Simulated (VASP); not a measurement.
# ScAl3As4 (P3m1) in VASP: further runs

The runs below take ScAl3As4 through single point, with PBE.

Everything below comes from runs of VASP 6.6.1. Logs are shortened: lines on timing, memory, paths and dates and some standing lists are left out, and cuts for length are marked.

## (1) The cell of the first run

Symmetry: P3m1, No. 156, trigonal system. The conventional cell has a = 3.965 Å, b = 3.965 Å, c = 13.299 Å, α = 90.00°, β = 90.00°, γ = 120.00°. Sc (site symmetry 3m) has 6 As at 2.60 to 3.04 Å and 1 Al at 3.07 Å within 3.4 Å. Within 3.2 Å of Al (site symmetry 3m) lie 4 As at 2.43 to 2.53 Å and 1 Sc at 3.07 Å. Within 3.2 Å of Al (site symmetry 3m) lie 4 As at 2.43 to 2.44 Å. Al (site symmetry 3m) has 4 As at 2.41 to 2.44 Å within 3.2 Å. As (site symmetry 3m) has 3 Al at 2.53 Å and 3 Sc at 3.04 Å within 3.3 Å. Within 3.2 Å of As (site symmetry 3m) lie 4 Al at 2.43 to 2.44 Å. Within 3.2 Å of As (site symmetry 3m) lie 4 Al at 2.43 to 2.44 Å. As (site symmetry 3m) has 1 Al at 2.41 Å and 3 Sc at 2.60 Å within 3.2 Å.

## (2) Single point, PBE (22.63 Å³/atom)

File INCAR:

```
PREC = Accurate
ENCUT = 520
EDIFF = 1E-7
ISMEAR = 0
SIGMA = 0.02
LREAL = F
LASPH = T
NELM = 60
ALGO = Normal
ISIF = 2
LWAVE = F
LCHARG = T
GGA = PE
LELF = T
LVHAR = T
NBANDS = 30
```

File KPOINTS:

```
Automatic mesh
0
Gamma
  12 12 2
```

File POSCAR:

```
ScAl3As4
1.0
    3.9647502363      0.0000000000      0.0000000000
   -1.9823751182      3.4335744243      0.0000000000
    0.0000000000      0.0000000000     13.2988926562
Sc Al As
1 3 4
Direct
    0.0000000000      0.0000000000      0.0869472607
    0.0000000000      0.0000000000      0.3180439556
    0.6666666667      0.3333333333      0.5652909557
    0.3333333333      0.6666666667      0.8124752221
    0.6666666667      0.3333333333      0.2378588616
    0.0000000000      0.0000000000      0.5006928753
    0.6666666667      0.3333333333      0.7479895059
    0.3333333333      0.6666666667      0.9937013631
```

Potentials or basis: VASP PAW PBE potentials, release 64 (Sc_sv, Al, As).

Run with:

```console
> cat potpaw_PBE.64/Sc_sv/POTCAR potpaw_PBE.64/Al/POTCAR potpaw_PBE.64/As/POTCAR > POTCAR
> mpirun -np 1 vasp_std > vasp.out
```

OUTCAR:

```text
PREC = Accurate
   ENCUT = 520
   EDIFF = 1E-7
   ISMEAR = 0
   LREAL = F
   LASPH = T
   NELM = 60
   ISIF = 2
   GGA = PE

 ion  position               nearest neighbor table
   1  0.000  0.000  0.087-   8 2.60   8 2.60   8 2.60   5 3.04   5 3.04   5 3.04   2 3.07
   2  0.000  0.000  0.318-   6 2.43   5 2.53   5 2.53   5 2.53   1 3.07
   3  0.667  0.333  0.565-   7 2.43   6 2.44   6 2.44   6 2.44
   4  0.333  0.667  0.812-   8 2.41   7 2.44   7 2.44   7 2.44
   5  0.667  0.333  0.238-   2 2.53   2 2.53   2 2.53   1 3.04   1 3.04   1 3.04
   6  0.000  0.000  0.501-   2 2.43   3 2.44   3 2.44   3 2.44
   7  0.667  0.333  0.748-   3 2.43   4 2.44   4 2.44   4 2.44
   8  0.333  0.667  0.994-   4 2.41   1 2.60   1 2.60   1 2.60

  LATTYP: Found a hexagonal cell.
 ALAT       =     3.9647502363
 C/A-ratio  =     3.3542825811

  Lattice vectors:

 A1 = (   3.9647502363,   0.0000000000,   0.0000000000)
 A2 = (  -1.9823751182,   3.4335744243,   0.0000000000)
 A3 = (   0.0000000000,   0.0000000000,  13.2988926562)

Analysis of symmetry for initial positions (statically):
=====================================================================
 Subroutine PRICEL returns:
 Original cell was already a primitive cell.

 Routine SETGRP: Setting up the symmetry group for a
 hexagonal supercell.

 Subroutine GETGRP returns: Found  6 space group operations
 (whereof  6 operations were pure point group operations)
 out of a pool of 24 trial point group operations.

The static configuration has the point symmetry C_3v.

Analysis of symmetry for dynamics (positions and initial velocities):
=====================================================================
 Subroutine PRICEL returns:
 Original cell was already a primitive cell.

 Routine SETGRP: Setting up the symmetry group for a
 hexagonal supercell.

 Subroutine GETGRP returns: Found  6 space group operations
 (whereof  6 operations were pure point group operations)
 out of a pool of 24 trial point group operations.

The dynamic configuration has the point symmetry C_3v.

 Subroutine INISYM returns: Found  6 space group operations
 (whereof  6 operations are pure point group operations),
 and found     1 'primitive' translations

----------------------------------------------------------------------------------------

                                     Primitive cell

[... 101 lines left out ...]
   NELM   =     60;   NELMIN=  2; NELMDL= -5     # of ELM steps
   EDIFF  = 0.1E-06   stopping-criterion for ELM
   LREAL  =      F    real-space projection
   EDIFFG = 0.1E-05   stopping-criterion for IOM
   NSW    =      0    number of steps for IOM
   IBRION =     -1    ionic relax: 0-MD 1-quasi-New 2-CG
   NFREE  =      0    steps in history (QN), initial steepest desc. (CG)
   ISIF   =      2    stress and relaxation
   ISYM   =      2    0-nonsym 1-usesym 2-fastsym
   POTIM  = 0.5000    time-step for ionic-motion
   TEBEG  =    0.0;   TEEND  =   0.0 temperature during run
   PSTRESS=    0.0 pullay stress
   NELECT =      40.0000    total number of electrons
   NUPDOWN=      -1.0000    fix difference up-down
   EMIN   =  10.00;   EMAX   =-10.00  energy-range for DOS
   EFERMI =   0.00;   METHOD = LEGACY
   ISMEAR =     0;   SIGMA  =   0.02  broadening in eV -4-tet -1-fermi 0-gaus
   EFERMI_NEDOS =   21; number of points for ismear=-14 and -15
   IALGO  =     38    algorithm
   IMIX   =      4    mixing-type and parameters
     AMIX     =   0.40;   BMIX     =  1.00
     AMIX_MAG =   1.60;   BMIX_MAG =  1.00
  volume/ion in A,a.u.               =      22.63       152.72
  Fermi-wavevector in a.u.,A,eV,Ry     =   0.989697  1.870256 13.326907  0.979500
  Thomas-Fermi vector in A             =   2.121314
   LORBIT       =      0    0 simple, 1 ext, 2 COOP (PROOUT), +10 PAW based schemes
   GGA     = PE    functional components
   LHFCALC =     F    Hartree Fock is set to
   AEXX    =    0.0000 exact exchange contribution
   IVDW    =     0    specifies the selected vdW correction
   LEPSILON=     F    determine dielectric tensor
   LRPA    =     F    only Hartree local field effects (RPA)
 non-spin polarized calculation
 Gauss-broadening in eV      SIGMA  =   0.02
  energy-cutoff  :      520.00
  volume of cell :      181.04
 maximum number of plane-waves:      4939
 NGX is ok and might be reduce to    30

 number of electron      39.9999999 magnetization

 Free energy of the ion-electron system (eV)
  ---------------------------------------------------
  ext. energy  EPLUGINS =         0.00000000
  ---------------------------------------------------
  free energy    TOTEN  =       -40.79215550 eV

  energy without entropy =      -40.79215550  energy(sigma->0) =      -40.79215550

 E-fermi :   4.3854     XC(G=0):  -9.2609

 val. band max:        4.1351727576   @ k =   0.0000   0.0000   0.0000
 cond. band min:       4.8729538188   @ k =   0.5000   0.0000   0.5000
 fundamental gap:      0.7377810613
 Fermi energy:         4.3853786653

 k-point     1 :       0.0000    0.0000    0.0000
  band No.  band energies     occupation
      1     -45.2165      2.00000
      2     -23.9302      2.00000
      3     -23.8035      2.00000
      4     -23.8035      2.00000
      5      -8.0765      2.00000
      6      -7.5502      2.00000
[... 781 lines left out ...]
     29       7.8752      0.00000
     30       8.2063      0.00000

 [... further k-points ...]
[... 5 lines left out ...]
  --------------------------------------------------------------------------------------
  -------------------------------------------------------------------------------------
  Total        2.5836311      2.5836311      2.5984903     -0.0000000      0.0000000     -0.0000000
  in kB       22.8645843     22.8645843     22.9960846     -0.0000000      0.0000000     -0.0000000
  external PRESSURE =      22.9084177 kB  Pullay stress =       0.0000000 kB

 VOLUME and BASIS-vectors are now :
 -----------------------------------------------------------------------------
  energy-cutoff  :      520.00
  volume of cell :      181.04
      direct lattice vectors                 reciprocal lattice vectors
     3.964750236  0.000000000  0.000000000     0.252222698  0.145620842  0.000000000
    -1.982375118  3.433574424  0.000000000     0.000000000  0.291241685  0.000000000
     0.000000000  0.000000000 13.298892656     0.000000000  0.000000000  0.075194231

 POSITION                                       TOTAL-FORCE (eV/Angst)
 -----------------------------------------------------------------------------------
      0.00000      0.00000      1.15630         0.000000      0.000000      0.024153
      0.00000      0.00000      4.22963         0.000000     -0.000000      0.000504
      1.98238      1.14452      7.51774         0.000000     -0.000000     -0.001354
     -0.00000      2.28905     10.80502        -0.000000      0.000000     -0.003255
      1.98238      1.14452      3.16326         0.000000     -0.000000     -0.005223
      0.00000      0.00000      6.65866         0.000000      0.000000      0.000442
      1.98238      1.14452      9.94743         0.000000      0.000000      0.002408
     -0.00000      2.28905     13.21513         0.000000     -0.000000     -0.017674
 -----------------------------------------------------------------------------------
    total drift:                               -0.000001      0.000000      0.000277

  FREE ENERGIE OF THE ION-ELECTRON SYSTEM (eV)
  ---------------------------------------------------
  free  energy   TOTEN  =       -40.7921554966 eV

  energy  without entropy=      -40.7921554966  energy(sigma->0) =      -40.79215550
```

stdout:

```text
POSCAR found type information on POSCAR ScAlAs
 POSCAR found :  3 types and       8 ions
 scaLAPACK will be used
 LDA part: xc-table for (Slater+PW92), standard interpolation
 POSCAR, INCAR and KPOINTS ok, starting setup
 FFT: planning ... GRIDC
 FFT: planning ... GRID_SOFT
 FFT: planning ... GRID
 WAVECAR not read
 entering main loop
```

It took 4.3 min on 1 thread of Intel Xeon Platinum 8259CL at 2.50GHz (Skylake/Cascade Lake), shared host; peak memory 0.4 GiB.

What came out:

| Property | Result |
| --- | --- |
| Free energy | -40.7922 eV |
| Pressure | 2.3 GPa |
| Largest force | 0.024 eV/Å |
| Band gap on the k mesh | 0.74 eV (least direct gap 0.97 eV) |

Forces on the atoms (eV/Å):
```
Sc   0.000  0.000  0.024
Al   0.000  0.000  0.001
Al   0.000  0.000 -0.001
Al   0.000  0.000 -0.003
As   0.000  0.000 -0.005
As   0.000  0.000  0.000
As   0.000  0.000  0.002
As   0.000  0.000 -0.018
```

Levels at points of the mesh, in eV from the valence-band top:
| k point | band 16 | band 17 | band 18 | band 19 | band 20 | band 21 | band 22 | band 23 | band 24 | band 25 |
| --- | --- | --- | --- | --- | --- | --- | --- | --- | --- | --- |
| (0.00, 0.00, 0.00) | -0.52 | -0.52 | -0.41 | 0.00 | 0.00 | 1.00 | 1.90 | 1.94 | 1.94 | 2.19 |
| (0.50, 0.00, 0.00) | -2.06 | -1.69 | -1.48 | -1.47 | -0.39 | 0.75 | 1.32 | 1.60 | 2.22 | 2.79 |
| (0.00, 0.00, 0.50) | -0.97 | -0.42 | -0.42 | -0.06 | -0.06 | 0.90 | 1.94 | 1.94 | 2.20 | 2.51 |
| (0.50, 0.00, 0.50) | -2.02 | -1.96 | -1.90 | -1.53 | -0.36 | 0.74 | 1.68 | 1.88 | 2.22 | 2.73 |

Caveat: semilocal functionals underestimate gaps, and a narrow one can read as zero. A k mesh can miss the band edges.

(Continued in part 2 of 2.)
